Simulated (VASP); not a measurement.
Input of a VASP 6.6.1 run:

Contents of INCAR:

```
PREC     = Accurate       # precision mode
ENCUT    = 500            # plane-wave cutoff, eV
EDIFF    = 1E-6           # SCF threshold, eV
ISMEAR   = 0              # smearing method
SIGMA    = 0.2            # smearing width, eV
LREAL    = False          # projectors in reciprocal space
LASPH    = True           # aspherical terms in the spheres
NELM     = 200            # most SCF steps
ALGO     = Normal         # electronic algorithm
ISIF     = 2              # what is computed and relaxed
LWAVE    = False          # write WAVECAR
LCHARG   = False          # write CHGCAR
GGA      = PE             # functional
NBANDS   = 34             # bands
GGA_COMPAT= False        
LMAXMIX  = 6              # l up to which the mixer works
```

File KPOINTS:

```
Automatic mesh
0
Gamma
  3 3 3
```

Contents of POSCAR:

```
PrW2I2
1.0
    5.3668900348      0.0000000025      0.0000000000
   -2.6834450196      4.6478631082      0.0000000000
    0.0000000000      0.0000000000      5.3778971455
Pr W I
1 2 2
Direct
    0.0000000000      0.0000000000      0.5000000000
    0.3333333333      0.6666666667      0.0000000000
    0.6666666667      0.3333333333      0.0000000000
    0.3333333333      0.6666666667      0.5000000000
    0.6666666667      0.3333333333      0.5000000000
```

Potentials or basis: VASP PAW PBE potentials, release 64 (Pr_3, W_sv, I), 4f in core.

The run is started by

```console
$ cat potpaw_PBE.64/Pr_3/POTCAR potpaw_PBE.64/W_sv/POTCAR potpaw_PBE.64/I/POTCAR > POTCAR
$ mpirun -np 1 vasp_std > vasp.out
```

**Question.** What does it give for the pressure?

**Answer.** 0.1 GPa.

**Question.** Estimate the band gap on the k mesh.

**Answer.** Zero (an odd number of electrons rules out a gap without spin polarisation).

Caveat: the k points lie up to 0.45 Å⁻¹ apart, too coarse for converged energies and pressures of a metal; spin-orbit coupling is left out, which moves the levels of the heavy elements; the 4f electrons are frozen in the core, so they carry no moment and show no levels; an odd number of electrons without spin polarisation forces a metal; a magnetic or distorted state may lie lower; the run has no spin polarisation. Spin polarisation is off, so any magnetic state and its effect on volume and gap are missing.

The PBE single point behind this (5 atoms in its input) took 18 s on one MPI rank of AMD EPYC 9R45 (Zen 5). The host was shared with other jobs.
